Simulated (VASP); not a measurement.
Here is a VASP 6.6.1 calculation.

File INCAR:

```
PREC     = Accurate       # precision mode
ENCUT    = 520            # plane-wave cutoff, eV
EDIFF    = 1E-7           # SCF threshold, eV
ISMEAR   = 0              # smearing method
SIGMA    = 0.1            # smearing width, eV
LREAL    = Auto         
LASPH    = T              # aspherical terms in the spheres
NELM     = 60             # most SCF steps
ALGO     = Normal         # electronic algorithm
ISIF     = 2              # what is computed and relaxed
LWAVE    = F              # write WAVECAR
LCHARG   = F              # write CHGCAR
LDIPOL   = T            
IDIPOL   = 3            
DIPOL    = 0.5 0.5 0.198
GGA      = PE             # functional
NBANDS   = 186            # bands
LUSENCCL = F
```

KPOINTS

```
regular mesh
0
Gamma
  3 8 1
```

Contents of POSCAR:

```
NbN
1.0
   13.2646291947      0.0000000000      0.0000000000
    0.0000000000      4.4215430649      0.0000000000
    0.0000000000      0.0000000000     18.6323145973
Nb N
18 18
Direct
    0.1666666667      0.0000000000      0.0805052959
    0.1666666667      0.5000000000      0.2000606481
    0.0000000000      0.0000000000      0.2000606481
    0.0000000000      0.5000000000      0.0805052959
    0.5000000000      0.0000000000      0.0805052959
    0.5000000000      0.5000000000      0.2000606481
    0.3333333333      0.0000000000      0.2000606481
    0.3333333333      0.5000000000      0.0805052959
    0.8333333333      0.0000000000      0.0805052959
    0.8333333333      0.5000000000      0.2000606481
    0.6666666667      0.0000000000      0.2000606481
    0.6666666667      0.5000000000      0.0805052959
    0.1666666667      0.0000000000      0.3093606448
    0.0000000000      0.5000000000      0.3093606448
    0.5000000000      0.0000000000      0.3093606448
    0.3333333333      0.5000000000      0.3093606448
    0.8333333333      0.0000000000      0.3093606448
    0.6666666667      0.5000000000      0.3093606448
    0.0000000000      0.0000000000      0.0805052959
    0.0000000000      0.5000000000      0.1952856923
    0.1666666667      0.0000000000      0.1952856923
    0.1666666667      0.5000000000      0.0805052959
    0.3333333333      0.0000000000      0.0805052959
    0.3333333333      0.5000000000      0.1952856923
    0.5000000000      0.0000000000      0.1952856923
    0.5000000000      0.5000000000      0.0805052959
    0.6666666667      0.0000000000      0.0805052959
    0.6666666667      0.5000000000      0.1952856923
    0.8333333333      0.0000000000      0.1952856923
    0.8333333333      0.5000000000      0.0805052959
    0.0000000000      0.0000000000      0.3250653278
    0.1666666667      0.5000000000      0.3250653278
    0.3333333333      0.0000000000      0.3250653278
    0.5000000000      0.5000000000      0.3250653278
    0.6666666667      0.0000000000      0.3250653278
    0.8333333333      0.5000000000      0.3250653278
```

Potentials or basis: VASP PAW PBE potentials, release 64 (Nb_sv, N).

Command:

```console
$ cat potpaw_PBE.64/Nb_sv/POTCAR potpaw_PBE.64/N/POTCAR > POTCAR
$ mpirun -np 1 vasp_std > vasp.out
```

Q: Estimate the band gap on the k mesh.

A: Zero (bands 162 and 163 overlap by 0.96 eV).

Q: Predict the largest force.

A: 1.065 eV/Å.

Forces on the atoms (eV/Å):
```
Nb   0.000  0.000  1.065
Nb   0.000  0.000 -0.001
Nb   0.000  0.000 -0.001
Nb   0.000  0.000  1.065
Nb   0.000  0.000  1.065
Nb   0.000  0.000 -0.001
Nb   0.000  0.000 -0.001
Nb   0.000  0.000  1.065
Nb   0.000  0.000  1.065
Nb   0.000  0.000 -0.001
Nb   0.000  0.000 -0.001
Nb   0.000  0.000  1.065
Nb   0.000  0.000 -0.023
Nb   0.000  0.000 -0.023
Nb   0.000  0.000 -0.023
Nb   0.000  0.000 -0.023
Nb   0.000  0.000 -0.023
Nb   0.000  0.000 -0.023
N    0.000  0.000 -1.033
N    0.000  0.000  0.001
N    0.000  0.000  0.001
N    0.000  0.000 -1.033
N    0.000  0.000 -1.033
N    0.000  0.000  0.001
N    0.000  0.000  0.001
N    0.000  0.000 -1.033
N    0.000  0.000 -1.033
N    0.000  0.000  0.001
N    0.000  0.000  0.001
N    0.000  0.000 -1.033
N    0.000  0.000 -0.009
N    0.000  0.000 -0.009
N    0.000  0.000 -0.009
N    0.000  0.000 -0.009
N    0.000  0.000 -0.009
N    0.000  0.000 -0.009
```

The PBE single point behind this (36 atoms in its input) took 5.7 min of wall time on one NVIDIA H100 GPU, with one MPI rank of Intel Xeon Platinum 8481C (Sapphire Rapids). The host and GPU were shared with other jobs.
